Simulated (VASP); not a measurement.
# Co (Fd-3m) in VASP: notebook

The runs below take Co through single point, relaxation of cell and atoms, with BLYP.

All numbers are computed with VASP 6.6.1; they aren't measurements. Logs are shortened: lines on timing, memory, paths and dates and some standing lists are left out, and cuts for length are marked.

## 1. The cell of the first run

It takes space group Fd-3m (No. 227, cubic). The conventional cell has a = 5.195 Å, b = 5.195 Å, c = 5.195 Å, α = 90.00°, β = 90.00°, γ = 90.00°. Co (site symmetry -43m) has 4 Co at 2.25 Å within 3.0 Å.

## 2. Single point, BLYP (volume scaled by 1.12)

Contents of INCAR:

```
PREC = Accurate
ENCUT = 520
EDIFF = 1E-6
ISMEAR = -1
SIGMA = 0.1
LREAL = False
LASPH = True
NELM = 100
ALGO = Normal
ISIF = 2
LWAVE = False
LCHARG = True
GGA = B5
ALDAX = 1.0
AGGAX = 1.0
AGGAC = 1.0
ALDAC = 0.0
LELF = True
LVHAR = True
NBANDS = 16
```

Contents of KPOINTS:

```
regular mesh
0
Gamma
  12 12 12
```

Contents of POSCAR:

```
Co
1.0
    0.0000000000      2.5977491842      2.5977491842
    2.5977491842      0.0000000000      2.5977491842
    2.5977491842      2.5977491842      0.0000000000
Co
2
Direct
    0.1250000000      0.1250000000      0.1250000000
    0.8750000000      0.8750000000      0.8750000000
```

Potentials or basis: VASP PAW PBE potentials, release 64 (Co).

Launch:

```bash
$ cat potpaw_PBE.64/Co/POTCAR > POTCAR
$ mpirun -np 1 vasp_std > vasp.out
```

OUTCAR:

```text
PREC = Accurate
   ENCUT = 520
   EDIFF = 1E-6
   ISMEAR = -1
   LREAL = False
   LASPH = True
   NELM = 100
   ISIF = 2
   GGA = B5

 ion  position               nearest neighbor table
   1  0.125  0.125  0.125-   2 2.25   2 2.25   2 2.25   2 2.25
   2  0.875  0.875  0.875-   1 2.25   1 2.25   1 2.25   1 2.25

  LATTYP: Found a face centered cubic cell.
 ALAT       =     5.1954983684

  Lattice vectors:

 A1 = (   0.0000000000,   2.5977491842,   2.5977491842)
 A2 = (   2.5977491842,   0.0000000000,   2.5977491842)
 A3 = (   2.5977491842,   2.5977491842,   0.0000000000)

Analysis of symmetry for initial positions (statically):
=====================================================================
 Subroutine PRICEL returns:
 Original cell was already a primitive cell.

 Routine SETGRP: Setting up the symmetry group for a
 face centered cubic supercell.

 Subroutine GETGRP returns: Found 48 space group operations
 (whereof 12 operations were pure point group operations)
 out of a pool of 48 trial point group operations.

The static configuration has the point symmetry D_3d.
 The point group associated with its full space group is O_h .

Analysis of symmetry for dynamics (positions and initial velocities):
=====================================================================
 Subroutine PRICEL returns:
 Original cell was already a primitive cell.

 Routine SETGRP: Setting up the symmetry group for a
 face centered cubic supercell.

 Subroutine GETGRP returns: Found 48 space group operations
 (whereof 12 operations were pure point group operations)
 out of a pool of 48 trial point group operations.

The dynamic configuration has the point symmetry D_3d.
 The point group associated with its full space group is O_h .

 Subroutine INISYM returns: Found 48 space group operations
 (whereof 12 operations are pure point group operations),
 and found     1 'primitive' translations

----------------------------------------------------------------------------------------

                                     Primitive cell

  volume of cell :      35.0608

  direct lattice vectors                    reciprocal lattice vectors
     0.000000000  2.597749184  2.597749184    -0.192474317  0.192474317  0.192474317
     2.597749184  0.000000000  2.597749184     0.192474317 -0.192474317  0.192474317
     2.597749184  2.597749184  0.000000000     0.192474317  0.192474317 -0.192474317

  length of vectors
     3.673772128  3.673772128  3.673772128     0.333375296  0.333375296  0.333375296

  position of ions in fractional coordinates (direct lattice)
     0.125000000  0.125000000  0.125000000
     0.875000000  0.875000000  0.875000000

  ion indices of the primitive-cell ions
   primitive index   ion index
                 1           1
                 2           2

----------------------------------------------------------------------------------------

 KPOINTS: regular mesh

Automatic generation of k-mesh.
 Grid dimensions read from file:
 generate k-points for:   12   12   12

 Generating k-lattice:

  Cartesian coordinates                     Fractional coordinates (reciprocal lattice)
    -0.016039526  0.016039526  0.016039526     0.083333333  0.000000000  0.000000000
     0.016039526 -0.016039526  0.016039526     0.000000000  0.083333333  0.000000000
     0.016039526  0.016039526 -0.016039526     0.000000000  0.000000000  0.083333333

  Length of vectors
     0.027781275  0.027781275  0.027781275

  Shift w.r.t. Gamma in fractional coordinates (k-lattice)
     0.000000000  0.000000000  0.000000000

 Subroutine IBZKPT returns following result:
 ===========================================

 Found     72 irreducible k-points:

 Following reciprocal coordinates:
            Coordinates               Weight
  0.000000  0.000000  0.000000      1.000000
  0.083333  0.000000  0.000000      8.000000
  0.166667  0.000000  0.000000      8.000000
  0.250000  0.000000  0.000000      8.000000
  0.333333  0.000000  0.000000      8.000000
  0.416667  0.000000  0.000000      8.000000
[... 16 lines left out ...]
  0.500000  0.166667  0.000000     24.000000
 -0.416667  0.166667  0.000000     24.000000
 [... further k-points ...]
   k-points           NKPTS =     72   k-points in BZ     NKDIM =     72   number of bands    NBANDS=     16
   number of dos      NEDOS =    301   number of ions     NIONS =      2
   total plane-waves  NPLWV =  21952
   dimension x,y,z NGX =    28 NGY =   28 NGZ =   28
   dimension x,y,z NGXF=    56 NGYF=   56 NGZF=   56
   ions per type =               2
   NGX,Y,Z   is equivalent  to a cutoff of  12.67, 12.67, 12.67 a.u.
   NGXF,Y,Z  is equivalent  to a cutoff of  25.34, 25.34, 25.34 a.u.
 SYSTEM =  unknown system
   PREC   = accura    normal or accurate (medium, high low for compatibility)
   ISTART =      0    job   : 0-new  1-cont  2-samecut
   ICHARG =      2    charge: 1-file 2-atom 10-const
   ISPIN  =      1    spin polarized calculation?
   LNONCOLLINEAR =      F non collinear calculations
   LSORBIT =      F    spin-orbit coupling
   LASPH  =      T    aspherical Exc in radial PAW
   ENCUT  =  520.0 eV  38.22 Ry    6.18 a.u.   6.83  6.83  6.83*2*pi/ulx,y,z
   NELM   =    100;   NELMIN=  2; NELMDL= -5     # of ELM steps
   EDIFF  = 0.1E-05   stopping-criterion for ELM
   LREAL  =      F    real-space projection
   EDIFFG = 0.1E-04   stopping-criterion for IOM
   NSW    =      0    number of steps for IOM
   IBRION =     -1    ionic relax: 0-MD 1-quasi-New 2-CG
   NFREE  =      0    steps in history (QN), initial steepest desc. (CG)
   ISIF   =      2    stress and relaxation
   ISYM   =      2    0-nonsym 1-usesym 2-fastsym
   POTIM  = 0.5000    time-step for ionic-motion
   TEBEG  =    0.0;   TEEND  =   0.0 temperature during run
   PSTRESS=    0.0 pullay stress
   NELECT =      18.0000    total number of electrons
   NUPDOWN=      -1.0000    fix difference up-down
   EMIN   =  10.00;   EMAX   =-10.00  energy-range for DOS
   EFERMI =   0.00;   METHOD = LEGACY
   ISMEAR =    -1;   SIGMA  =   0.10  broadening in eV -4-tet -1-fermi 0-gaus
   EFERMI_NEDOS =   21; number of points for ismear=-14 and -15
   IALGO  =     38    algorithm
   IMIX   =      4    mixing-type and parameters
     AMIX     =   0.40;   BMIX     =  1.00
     AMIX_MAG =   1.60;   BMIX_MAG =  1.00
  volume/ion in A,a.u.               =      17.53       118.30
  Fermi-wavevector in a.u.,A,eV,Ry     =   1.310866  2.477178 23.379855  1.718371
  Thomas-Fermi vector in A             =   2.441367
   LORBIT       =      0    0 simple, 1 ext, 2 COOP (PROOUT), +10 PAW based schemes
   GGA     = B5    functional components
   LHFCALC =     F    Hartree Fock is set to
   AEXX    =    0.0000 exact exchange contribution
   IVDW    =     0    specifies the selected vdW correction
   LEPSILON=     F    determine dielectric tensor
   LRPA    =     F    only Hartree local field effects (RPA)
 non-spin polarized calculation
  energy-cutoff  :      520.00
  volume of cell :       35.06
 maximum number of plane-waves:       960
   NGX = 13   NGY = 13   NGZ = 13

 number of electron      17.9999999 magnetization

 Free energy of the ion-electron system (eV)
  ---------------------------------------------------
  ext. energy  EPLUGINS =         0.00000000
  ---------------------------------------------------
  free energy    TOTEN  =       -10.05054122 eV

  energy without entropy =       -9.86774719  energy(sigma->0) =       -9.95914420

 E-fermi :   5.0425     XC(G=0):  -9.9041

 val. band max:        5.0382254534   @ k =   0.5000   0.3333   0.1667
 cond. band min:       5.0438918854   @ k =   0.5000   0.3333   0.0833
 fundamental gap:      0.0056664321
 Fermi energy:         5.0425182669

 k-point     1 :       0.0000    0.0000    0.0000
  band No.  band energies     occupation
      1      -0.8942      2.00000
      2       2.6440      2.00000
      3       2.6440      2.00000
      4       2.7332      2.00000
      5       2.7332      2.00000
      6       2.7332      2.00000
[... 8 lines left out ...]
     15      17.3042      0.00000
     16      17.3042      0.00000

 k-point     2 :       0.0833    0.0000    0.0000
  band No.  band energies     occupation
      1      -0.7742      2.00000
      2       2.5692      2.00000
      3       2.5692      2.00000
      4       2.7379      2.00000
      5       2.8339      2.00000
      6       2.8339      2.00000
[... 8 lines left out ...]
     15      18.1196      0.00000
     16      18.1423      0.00000

 k-point     3 :       0.1667    0.0000    0.0000
  band No.  band energies     occupation
      1      -0.4213      2.00000
      2       2.5070      2.00000
      3       2.5070      2.00000
      4       2.7562      2.00000
      5       2.9562      2.00000
      6       2.9562      2.00000
[... 8 lines left out ...]
     15      18.0889      0.00000
     16      18.9046      0.00000

 k-point     4 :       0.2500    0.0000    0.0000
  band No.  band energies     occupation
      1       0.1377      2.00000
      2       2.4967      2.00000
      3       2.4967      2.00000
      4       2.7951      2.00000
      5       3.0176      2.00000
      6       3.0176      2.00000
[... 8 lines left out ...]
     15      17.8210      0.00000
     16      18.7213      0.00000
[... 324 lines left out ...]
 k-point    22 :       0.4167    0.1667    0.0000
  band No.  band energies     occupation
      1       1.4332      2.00000
      2       2.2617      2.00000
      3       2.7551      2.00000
      4       2.7616      2.00000
      5       2.9948      2.00000
      6       3.1995      2.00000
[... 8 lines left out ...]
     15      15.6755      0.00000
     16      19.3566      0.00000

 k-point    23 :       0.5000    0.1667    0.0000
  band No.  band energies     occupation
      1       1.9815      2.00000
      2       2.2952      2.00000
      3       2.6899      2.00000
      4       2.7036      2.00000
      5       3.0545      2.00000
      6       3.1239      2.00000
[... 8 lines left out ...]
     15      15.7252      0.00000
     16      19.7387      0.00000

 k-point    24 :      -0.4167    0.1667    0.0000
  band No.  band energies     occupation
      1       2.0380      2.00000
      2       2.4129      2.00000
      3       2.5730      2.00000
      4       2.7010      2.00000
      5       3.0208      2.00000
      6       3.1596      2.00000
[... 8 lines left out ...]
     15      15.9449      0.00000
     16      19.3099      0.00000

 [... further k-points ...]
[... 5 lines left out ...]
  --------------------------------------------------------------------------------------
  -------------------------------------------------------------------------------------
  Total       -2.1526485     -2.1526485     -2.1526485     -0.0000000      0.0000000      0.0000000
  in kB      -98.3698605    -98.3698605    -98.3698605     -0.0000000      0.0000000      0.0000000
  external PRESSURE =     -98.3698605 kB  Pullay stress =       0.0000000 kB

 VOLUME and BASIS-vectors are now :
 -----------------------------------------------------------------------------
  energy-cutoff  :      520.00
  volume of cell :       35.06
      direct lattice vectors                 reciprocal lattice vectors
     0.000000000  2.597749184  2.597749184    -0.192474317  0.192474317  0.192474317
     2.597749184  0.000000000  2.597749184     0.192474317 -0.192474317  0.192474317
     2.597749184  2.597749184  0.000000000     0.192474317  0.192474317 -0.192474317

 POSITION                                       TOTAL-FORCE (eV/Angst)
 -----------------------------------------------------------------------------------
      0.64944      0.64944      0.64944        -0.000000     -0.000000     -0.000000
      4.54606      4.54606      4.54606         0.000000      0.000000      0.000000
 -----------------------------------------------------------------------------------
    total drift:                                0.000000      0.000000      0.000000

  FREE ENERGIE OF THE ION-ELECTRON SYSTEM (eV)
  ---------------------------------------------------
  free  energy   TOTEN  =       -10.0505412178 eV

  energy  without entropy=       -9.8677471904  energy(sigma->0) =       -9.95914420
```

Wall time 26 s (1 thread of Intel Xeon 6975P-C, shared host); peak memory 0.17 GiB.

Results:

| Quantity | Value |
| --- | --- |
| Free energy | -10.0505 eV |
| Pressure | -9.8 GPa |
| Band gap on the k mesh | zero (band 9 reaches 5.41 eV, above the bottom of band 10 at 4.83 eV) |

Levels at points of the mesh, in eV from the Fermi level:
```
           k point  band 5  band 6  band 7  band 8  band 9  band 10  band 11  band 12  band 13  band 14
(0.00, 0.00, 0.00)   -2.31   -2.31   -0.83   -0.83   -0.83     0.21     0.21    11.79    11.79    11.79
(0.50, 0.00, 0.00)   -2.27   -2.27   -0.97   -0.48   -0.48     0.06     0.06     1.18     8.60     8.60
(0.50, 0.50, 0.00)   -1.75   -1.75   -1.05   -1.05    0.20     0.20     1.64     1.64     4.62     4.62
```

Caveat: the PAW data sets were made with another functional, which shifts forces and pressure a little; the run has no spin polarisation. Spin polarisation is off, so any magnetic state and its effect on volume and gap are missing.

[end of part 1 of 4]
